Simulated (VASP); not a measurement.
The system is SmTa3Cl2.

```xyz
6
Lattice="4.5628 -1.6191 0.0000 4.5628 1.6191 0.0000 -0.0196 0.0000 8.6390" Properties=species:S:1:pos:R:3 pbc="T T T"
Sm    0.0000    0.0000    0.0000
Ta    6.5639    0.0000    5.4847
Ta    2.5421    0.0000    3.1544
Ta   -0.0098    0.0000    4.3195
Cl    6.5439    0.0000    1.2377
Cl    2.5621    0.0000    7.4013
```

The cell was generated, and may not be a known phase.

```yaml
Program: VASP 6.6.1
Task: relaxation of cell and atoms
Functional: PBE
Potentials_or_basis: VASP PAW PBE potentials, release 64 (Sm_3, Ta_pv, Cl), 4f in core
Cutoff: 500 eV
k_mesh: 6 × 6 × 2
Occupations: gaussian, width 0.1 eV
Spin: no spin polarisation
```

At the start: pressure 1.2 GPa; volume 21.27 Å³/atom.

Q: Where does the relaxation end?

A: Over 9 steps the energy falls by 7.4 meV/atom and the volume is 21.37 Å³/atom (+0.5 %); space group C2/m (No. 12, to 0.1 Å) before and after.

The path:
| step | energy change (eV) | largest force (eV/Å) | pressure (GPa) | volume (Å³) |
| --- | --- | --- | --- | --- |
| 1 | 0.0000 | 0.2551 | 1.23 | 127.64 |
| 2 | -0.0180 | 0.1582 | -1.65 | 130.67 |
| 3 | -0.0207 | 0.1289 | -0.91 | 129.85 |
| 4 | -0.0362 | 0.1413 | -0.27 | 128.90 |
| 5 | -0.0377 | 0.1564 | 0.00 | 128.52 |
| 6 | -0.0409 | 0.1006 | 0.02 | 128.34 |
| 7 | -0.0417 | 0.1031 | 0.04 | 128.20 |
| 8 | -0.0436 | 0.0634 | 0.00 | 128.22 |
| 9 | -0.0444 | 0.0289 | -0.05 | 128.25 |

Final structure:
```
Sm Ta Cl
1.0
     4.56067   -1.61521    0.10345
     4.56067    1.61521    0.10345
     0.17733    0.00000    8.70885
Sm Ta Cl
1 3 2
Direct
  0.00000 0.00000 0.00000
  0.71499 0.71499 0.63674
  0.28501 0.28501 0.36326
  0.00000 0.00000 0.50000
  0.71803 0.71803 0.14566
  0.28197 0.28197 0.85434
```

Caveat: the k points lie up to 0.36 Å⁻¹ apart in the final cell; the run has no spin polarisation.

Timing: the PBE cell relaxation behind this (6 atoms in its input) took 8.6 min on one MPI rank of Intel Xeon 6975P-C (Granite Rapids). The command was `mpirun -np 1 vasp_std > vasp.out`. The host was shared, so the time is rough.
